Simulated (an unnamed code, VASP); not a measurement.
# Ca in VASP and in the unnamed code

```
Ca
1.0
     0.00000    2.40613    2.40613
     2.40613    0.00000    2.40613
     2.40613    2.40613    0.00000
Ca
1
Direct
  0.00000 0.00000 0.00000
```

Alike in both runs: task relaxation of cell and atoms; functional PBE; k mesh 6 × 6 × 6; no spin polarisation.

|  | VASP | unnamed code |
| --- | --- | --- |
| version | VASP 6.6.1 | unnamed code |
| potentials or method | VASP PAW PBE potentials, release 64 (Ca_sv), cutoff 500 eV | PAW plane waves |
| occupations | fermi-dirac, width 0.1 eV | fermi-dirac |
| valence electrons in the cell | 10 | 10 |

VASP gave:

| Item | Value |
| --- | --- |
| gap on the k mesh at the Fermi level, each at its own relaxed structure (eV) | none |
| relaxed volume (Å³/atom) | 42.09 |
| relaxed cell length with the largest relative difference (Å) | 3.904 |

Task: Estimate the unnamed code's values.

Result: gap on the k mesh at the Fermi level, each at its own relaxed structure (eV): none; relaxed volume (Å³/atom): 42.10; relaxed cell length with the largest relative difference (Å): 3.905.

A gap of «none» marks a metal or a gap that the smearing closes.

The k mesh is coarse, so the values compare programs but aren't converged. Noted on VASP's run: the volume moved by over 15 %.
